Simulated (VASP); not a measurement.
# AlMo7S16 (a cell with a defect) in VASP: relaxation of the atoms with PBE

Aim: the relaxation of the atoms of AlMo7S16 (a cell with a defect) with PBE.

Program: VASP 6.6.1. These are calculated values, not measurements. Logs are shortened: lines on timing, memory, paths and dates and some standing lists are left out, and cuts for length are marked.

### Step 1. The cell of the first run

The cell holds a defect, 24 atoms: a = 6.338 Å, b = 6.338 Å, c = 12.324 Å, α = 90.00°, β = 90.00°, γ = 120.00°.

### Step 2. Relaxation of the atoms, PBE

File INCAR:

```
PREC     = Accurate       # precision mode
ENCUT    = 520            # plane-wave cutoff, eV
EDIFF    = 1E-7           # SCF threshold, eV
ISMEAR   = -1             # smearing method
SIGMA    = 0.01           # smearing width, eV
LREAL    = Auto         
LASPH    = True           # aspherical terms in the spheres
NELM     = 100            # most SCF steps
ALGO     = Normal         # electronic algorithm
ISIF     = 2              # what is computed and relaxed
LWAVE    = False          # write WAVECAR
LCHARG   = False          # write CHGCAR
GGA      = PE             # functional
IBRION   = 2              # ionic algorithm
NSW      = 60             # ionic steps
EDIFFG   = -0.03          # ionic threshold
NELECT   = 198.0        
LUSENCCL = False
```

File KPOINTS:

```
Automatic mesh
0
Gamma
  4 4 2
```

File POSCAR:

```
AlMo7S16
1.0
    6.3380000000      0.0000000000      0.0000000000
   -3.1690000000      5.4888690092      0.0000000000
    0.0000000000      0.0000000000     12.3240000000
Al Mo S
1 7 16
Direct
    0.1666666666      0.3333333334      0.2500000000
    0.1666666666      0.8333333334      0.2500000000
    0.6666666666      0.3333333334      0.2500000000
    0.6666666666      0.8333333334      0.2500000000
    0.3333333334      0.1666666666      0.7500000000
    0.3333333334      0.6666666666      0.7500000000
    0.8333333334      0.1666666666      0.7500000000
    0.8333333334      0.6666666666      0.7500000000
    0.1666666666      0.3333333334      0.6230000000
    0.1666666666      0.8333333334      0.6230000000
    0.6666666666      0.3333333334      0.6230000000
    0.6666666666      0.8333333334      0.6230000000
    0.3333333334      0.1666666666      0.1230000000
    0.3333333334      0.6666666666      0.1230000000
    0.8333333334      0.1666666666      0.1230000000
    0.8333333334      0.6666666666      0.1230000000
    0.1666666666      0.3333333334      0.8770000000
    0.1666666666      0.8333333334      0.8770000000
    0.6666666666      0.3333333334      0.8770000000
    0.6666666666      0.8333333334      0.8770000000
    0.3333333334      0.1666666666      0.3770000000
    0.3333333334      0.6666666666      0.3770000000
    0.8333333334      0.1666666666      0.3770000000
    0.8333333334      0.6666666666      0.3770000000
```

Potentials or basis: VASP PAW PBE potentials, release 64 (Al, Mo_sv, S).

Run with:

```console
> cat potpaw_PBE.64/Al/POTCAR potpaw_PBE.64/Mo_sv/POTCAR potpaw_PBE.64/S/POTCAR > POTCAR
> mpirun -np 1 vasp_std > vasp.out
```

OUTCAR:

```text
PREC = Accurate
   ENCUT = 520
   EDIFF = 1E-7
   ISMEAR = -1
   LREAL = Auto
   LASPH = True
   NELM = 100
   ISIF = 2
   GGA = PE
   IBRION = 2
   NSW = 60
   EDIFFG = -0.03
   NELECT = 198.0

 ion  position               nearest neighbor table
   1  0.167  0.333  0.250-  15 2.41  23 2.41  22 2.41  14 2.41  13 2.41  21 2.41   3 3.17   3 3.17
                             4 3.17   2 3.17   2 3.17   4 3.17
   2  0.167  0.833  0.250-  16 2.41  24 2.41  21 2.41  13 2.41  22 2.41  14 2.41   4 3.17   4 3.17
                             1 3.17   1 3.17   3 3.17   3 3.17
   3  0.667  0.333  0.250-  13 2.41  21 2.41  16 2.41  24 2.41  23 2.41  15 2.41   1 3.17   1 3.17
                             4 3.17   4 3.17   2 3.17   2 3.17
   4  0.667  0.833  0.250-  14 2.41  22 2.41  15 2.41  23 2.41  16 2.41  24 2.41   2 3.17   2 3.17
                             3 3.17   3 3.17   1 3.17   1 3.17
   5  0.333  0.167  0.750-  11 2.41  19 2.41  18 2.41  10 2.41   9 2.41  17 2.41   7 3.17   7 3.17
                             8 3.17   6 3.17   6 3.17   8 3.17
   6  0.333  0.667  0.750-  12 2.41  20 2.41  17 2.41   9 2.41  18 2.41  10 2.41   8 3.17   8 3.17
                             5 3.17   5 3.17   7 3.17   7 3.17
   7  0.833  0.167  0.750-   9 2.41  17 2.41  12 2.41  20 2.41  19 2.41  11 2.41   5 3.17   5 3.17
                             8 3.17   8 3.17   6 3.17   6 3.17
   8  0.833  0.667  0.750-  10 2.41  18 2.41  11 2.41  19 2.41  12 2.41  20 2.41   6 3.17   6 3.17
                             7 3.17   7 3.17   5 3.17   5 3.17
   9  0.167  0.333  0.623-   7 2.41   6 2.41   5 2.41
  10  0.167  0.833  0.623-   8 2.41   5 2.41   6 2.41
  11  0.667  0.333  0.623-   5 2.41   8 2.41   7 2.41
  12  0.667  0.833  0.623-   6 2.41   7 2.41   8 2.41
  13  0.333  0.167  0.123-   3 2.41   2 2.41   1 2.41
  14  0.333  0.667  0.123-   4 2.41   1 2.41   2 2.41
[... 8 lines left out ...]
  23  0.833  0.167  0.377-   1 2.41   4 2.41   3 2.41
  24  0.833  0.667  0.377-   2 2.41   3 2.41   4 2.41

  LATTYP: Found a hexagonal cell.
 ALAT       =     6.3380000000
 C/A-ratio  =     1.9444619754

  Lattice vectors:

 A1 = (   6.3380000000,   0.0000000000,   0.0000000000)
 A2 = (  -3.1690000000,   5.4888690092,   0.0000000000)
 A3 = (   0.0000000000,   0.0000000000,  12.3240000000)

Analysis of symmetry for initial positions (statically):
=====================================================================
 Subroutine PRICEL returns:
 Original cell was already a primitive cell.

 Routine SETGRP: Setting up the symmetry group for a
 hexagonal supercell.

 Subroutine GETGRP returns: Found 12 space group operations
 (whereof  2 operations were pure point group operations)
 out of a pool of 24 trial point group operations.

The static configuration has the point symmetry C_1h.
 The point group associated with its full space group is D_3h.

Analysis of symmetry for dynamics (positions and initial velocities):
=====================================================================
 Subroutine PRICEL returns:
 Original cell was already a primitive cell.

 Routine SETGRP: Setting up the symmetry group for a
 hexagonal supercell.

 Subroutine GETGRP returns: Found 12 space group operations
 (whereof  2 operations were pure point group operations)
 out of a pool of 24 trial point group operations.

The dynamic configuration has the point symmetry C_1h.
 The point group associated with its full space group is D_3h.

 Subroutine INISYM returns: Found 12 space group operations
 (whereof  2 operations are pure point group operations),
 and found     1 'primitive' translations

----------------------------------------------------------------------------------------

                                     Primitive cell

  volume of cell :     428.7329

  direct lattice vectors                    reciprocal lattice vectors
     6.338000000  0.000000000  0.000000000     0.157778479  0.091093447 -0.000000000
    -3.169000000  5.488869009  0.000000000     0.000000000  0.182186895  0.000000000
     0.000000000  0.000000000 12.324000000     0.000000000 -0.000000000  0.081142486

  length of vectors
     6.338000000  6.338000000 12.324000000     0.182186895  0.182186895  0.081142486

  position of ions in fractional coordinates (direct lattice)
     0.166666667  0.333333333  0.250000000
     0.166666667  0.833333333  0.250000000
     0.666666667  0.333333333  0.250000000
     0.666666667  0.833333333  0.250000000
     0.333333333  0.166666667  0.750000000
     0.333333333  0.666666667  0.750000000
[... 16 lines left out ...]
     0.833333333  0.166666667  0.377000000
     0.833333333  0.666666667  0.377000000

  ion indices of the primitive-cell ions
   primitive index   ion index
                 1           1
                 2           2
                 3           3
                 4           4
                 5           5
                 6           6
[... 16 lines left out ...]
                23          23
                24          24

----------------------------------------------------------------------------------------

 KPOINTS: Automatic mesh

Automatic generation of k-mesh.
 Grid dimensions read from file:
 generate k-points for:    4    4    2

 Generating k-lattice:

  Cartesian coordinates                     Fractional coordinates (reciprocal lattice)
     0.039444620  0.022773362 -0.000000000     0.250000000 -0.000000000  0.000000000
     0.000000000  0.045546724  0.000000000     0.000000000  0.250000000  0.000000000
     0.000000000 -0.000000000  0.040571243     0.000000000  0.000000000  0.500000000

  Length of vectors
     0.045546724  0.045546724  0.040571243

  Shift w.r.t. Gamma in fractional coordinates (k-lattice)
     0.000000000  0.000000000  0.000000000

 Subroutine IBZKPT returns following result:
 ===========================================

 Found      8 irreducible k-points:

 Following reciprocal coordinates:
            Coordinates               Weight
  0.000000  0.000000  0.000000      1.000000
  0.250000  0.000000  0.000000      6.000000
  0.500000  0.000000  0.000000      3.000000
  0.250000  0.250000  0.000000      6.000000
  0.000000  0.000000  0.500000      1.000000
  0.250000  0.000000  0.500000      6.000000
  0.500000  0.000000  0.500000      3.000000
  0.250000  0.250000  0.500000      6.000000
   k-points           NKPTS =      8   k-points in BZ     NKDIM =      8   number of bands    NBANDS=    118
   number of dos      NEDOS =    301   number of ions     NIONS =     24
   total plane-waves  NPLWV = 221184
   dimension x,y,z NGX =    48 NGY =   48 NGZ =   96
   dimension x,y,z NGXF=    96 NGYF=   96 NGZF=  192
   ions per type =               1   7  16
   NGX,Y,Z   is equivalent  to a cutoff of  12.59, 12.59, 12.95 a.u.
   NGXF,Y,Z  is equivalent  to a cutoff of  25.18, 25.18, 25.90 a.u.
 SYSTEM =  unknown system
   PREC   = accura    normal or accurate (medium, high low for compatibility)
   ISTART =      0    job   : 0-new  1-cont  2-samecut
   ICHARG =      2    charge: 1-file 2-atom 10-const
   ISPIN  =      1    spin polarized calculation?
   LNONCOLLINEAR =      F non collinear calculations
   LSORBIT =      F    spin-orbit coupling
   LASPH  =      T    aspherical Exc in radial PAW
   ENCUT  =  520.0 eV  38.22 Ry    6.18 a.u.  11.78 11.78 22.91*2*pi/ulx,y,z
   NELM   =    100;   NELMIN=  2; NELMDL= -5     # of ELM steps
   EDIFF  = 0.1E-06   stopping-criterion for ELM
   LREAL  =      T    real-space projection
   EDIFFG = -.3E-01   stopping-criterion for IOM
   NSW    =     60    number of steps for IOM
   IBRION =      2    ionic relax: 0-MD 1-quasi-New 2-CG
   NFREE  =      1    steps in history (QN), initial steepest desc. (CG)
   ISIF   =      2    stress and relaxation
   ISYM   =      2    0-nonsym 1-usesym 2-fastsym
   POTIM  = 0.5000    time-step for ionic-motion
   TEBEG  =    0.0;   TEEND  =   0.0 temperature during run
   PSTRESS=    0.0 pullay stress
   NELECT =     198.0000    total number of electrons
   NUPDOWN=      -1.0000    fix difference up-down
   EMIN   =  10.00;   EMAX   =-10.00  energy-range for DOS
   EFERMI =   0.00;   METHOD = LEGACY
   ISMEAR =    -1;   SIGMA  =   0.01  broadening in eV -4-tet -1-fermi 0-gaus
   EFERMI_NEDOS =   21; number of points for ismear=-14 and -15
   IALGO  =     38    algorithm
   IMIX   =      4    mixing-type and parameters
     AMIX     =   0.40;   BMIX     =  1.00
     AMIX_MAG =   1.60;   BMIX_MAG =  1.00
  volume/ion in A,a.u.               =      17.86       120.55
  Fermi-wavevector in a.u.,A,eV,Ry     =   1.265419  2.391295 21.786803  1.601285
  Thomas-Fermi vector in A             =   2.398673
   LORBIT       =      0    0 simple, 1 ext, 2 COOP (PROOUT), +10 PAW based schemes
   GGA     = PE    functional components
   LHFCALC =     F    Hartree Fock is set to
   AEXX    =    0.0000 exact exchange contribution
   IVDW    =     0    specifies the selected vdW correction
   LEPSILON=     F    determine dielectric tensor
   LRPA    =     F    only Hartree local field effects (RPA)
 conjugate gradient relaxation of ions
 non-spin polarized calculation
  energy-cutoff  :      520.00
  volume of cell :      428.73
 maximum number of plane-waves:     11595
 NGX is ok and might be reduce to    48

--------------------------------------- Ionic step        1  -------------------------------------------

 number of electron     197.9999989 magnetization

 Free energy of the ion-electron system (eV)
  ---------------------------------------------------
  ext. energy  EPLUGINS =         0.00000000
  ---------------------------------------------------
  free energy    TOTEN  =      -156.74972726 eV

  energy without entropy =     -156.74609913  energy(sigma->0) =     -156.74791320

------------------------ aborting loop because EDIFF is reached ----------------------------------------

  FORCE on cell =-STRESS in cart. coord.  units (eV):
  Direction    XX          YY          ZZ          XY          YZ          ZX
  --------------------------------------------------------------------------------------
  -------------------------------------------------------------------------------------
  Total       23.4313888     23.4313888     13.5679801      0.0000000     -0.0000000      0.0000000
  in kB       87.5632398     87.5632398     50.7036225      0.0000000     -0.0000000      0.0000000
  external PRESSURE =      75.2767007 kB  Pullay stress =       0.0000000 kB
[... 449 lines left out ...]
  energy  without entropy=     -156.8149465817  energy(sigma->0) =     -156.81497168

--------------------------------------- Ionic step        9  -------------------------------------------

 number of electron     197.9999991 magnetization

 Free energy of the ion-electron system (eV)
  ---------------------------------------------------
  ext. energy  EPLUGINS =         0.00000000
  ---------------------------------------------------
  free energy    TOTEN  =      -156.81504627 eV

  energy without entropy =     -156.81499116  energy(sigma->0) =     -156.81501871

 E-fermi :   7.5092     XC(G=0): -10.7289

 val. band max:        7.4396643548   @ k =   0.2500   0.2500   0.5000
 cond. band min:       7.5717060569   @ k =   0.5000   0.0000   0.0000
 fundamental gap:      0.1320417021
 Fermi energy:         7.5092008742

 k-point     1 :       0.0000    0.0000    0.0000
  band No.  band energies     occupation
      1     -54.6477      2.00000
      2     -54.6082      2.00000
      3     -54.6078      2.00000
      4     -54.6078      2.00000
      5     -53.7115      2.00000
      6     -53.6808      2.00000
[... 901 lines left out ...]
    110       9.0857      0.00000
    111       9.2637      0.00000
 [bands above 111 left out]

------------------------ aborting loop because EDIFF is reached ----------------------------------------

  FORCE on cell =-STRESS in cart. coord.  units (eV):
  Direction    XX          YY          ZZ          XY          YZ          ZX
  --------------------------------------------------------------------------------------
  -------------------------------------------------------------------------------------
  Total       24.4952553     24.4952553     17.7462902     -0.0000000      0.0000000      0.0000000
  in kB       91.5389152     91.5389152     66.3179923     -0.0000000      0.0000000      0.0000000
  external PRESSURE =      83.1319409 kB  Pullay stress =       0.0000000 kB
[... 39 lines left out ...]
  FREE ENERGIE OF THE ION-ELECTRON SYSTEM (eV)
  ---------------------------------------------------
  free  energy   TOTEN  =      -156.8150462701 eV

  energy  without entropy=     -156.8149911572  energy(sigma->0) =     -156.81501871

 reached required accuracy - stopping structural energy minimisation
```

It took 13 min on 1 × NVIDIA H100 80GB with 1 thread of AMD EPYC 7R13 (Zen 3), shared host; peak memory 1.6 GiB.

What came out:

```
Free energy                  : -156.8150 eV
Energy gained by relaxing    : 2.7 meV/atom
Ionic steps                  : 9
Largest force after relaxing : 0.023 eV/Å
```

Forces in eV/Å, atoms in the order of the input:
```
Al   0.000  0.000  0.000
Mo   0.007  0.004  0.000
Mo   0.000 -0.008  0.000
Mo  -0.007  0.004  0.000
Mo   0.007 -0.004  0.000
Mo   0.000  0.008  0.000
Mo  -0.007 -0.004  0.000
Mo   0.000  0.000  0.000
S    0.000  0.000 -0.005
S    0.000  0.000  0.003
S    0.000  0.000  0.003
S    0.000  0.000  0.003
S    0.020 -0.011  0.005
S    0.000  0.023  0.005
S   -0.020 -0.011  0.005
S    0.000  0.000 -0.016
S    0.000  0.000  0.005
S    0.000  0.000 -0.003
S    0.000  0.000 -0.003
S    0.000  0.000 -0.003
S    0.020 -0.011 -0.005
S    0.000  0.023 -0.005
S   -0.020 -0.011 -0.005
S    0.000  0.000  0.016
```

The path:
| step | energy change (eV) | largest force (eV/Å) | pressure (GPa) |
| --- | --- | --- | --- |
| 1 | 0.0000 | 0.4862 | 7.53 |
| 2 | -0.0518 | 0.1883 | 8.16 |
| 3 | -0.0589 | 0.2299 | 8.48 |
| 4 | -0.0589 | 0.2389 | 8.50 |
| 5 | -0.0638 | 0.0816 | 8.40 |
| 6 | -0.0644 | 0.0932 | 8.34 |
| 7 | -0.0645 | 0.0909 | 8.35 |
| 8 | -0.0653 | 0.0319 | 8.31 |
| 9 | -0.0653 | 0.0232 | 8.31 |

Final structure:
```cif
data_structure
_symmetry_space_group_name_H-M 'P 1'
_symmetry_Int_Tables_number 1
_cell_length_a 6.3380
_cell_length_b 6.3380
_cell_length_c 12.3240
_cell_angle_alpha 90.000
_cell_angle_beta 90.000
_cell_angle_gamma 120.000
_cell_volume 428.73
loop_
_atom_site_label
_atom_site_type_symbol
_atom_site_fract_x
_atom_site_fract_y
_atom_site_fract_z
_atom_site_occupancy
Al1 Al 0.16667 0.33333 0.25000 1
Mo1 Mo 0.16258 0.83129 0.25000 1
Mo2 Mo 0.66871 0.33742 0.25000 1
Mo3 Mo 0.66871 0.83129 0.25000 1
Mo4 Mo 0.33335 0.16665 0.75000 1
Mo5 Mo 0.33335 0.66671 0.75000 1
Mo6 Mo 0.83329 0.16665 0.75000 1
Mo7 Mo 0.83333 0.66667 0.75000 1
S1 S 0.16667 0.33333 0.62308 1
S2 S 0.16689 0.83345 0.62286 1
S3 S 0.66655 0.33311 0.62286 1
S4 S 0.66655 0.83345 0.62286 1
S5 S 0.33185 0.16815 0.12592 1
S6 S 0.33185 0.66370 0.12592 1
S7 S 0.83630 0.16815 0.12592 1
S8 S 0.83333 0.66667 0.12209 1
S9 S 0.16667 0.33333 0.87692 1
S10 S 0.16689 0.83345 0.87714 1
S11 S 0.66655 0.33311 0.87714 1
S12 S 0.66655 0.83345 0.87714 1
S13 S 0.33185 0.16815 0.37408 1
S14 S 0.33185 0.66370 0.37408 1
S15 S 0.83630 0.16815 0.37408 1
S16 S 0.83333 0.66667 0.37791 1
```

Caveat: the cell carries a net charge on a neutralising background, which shifts energy and pressure; the cell is charged against a uniform background, so pressure and absolute levels hang on convention.
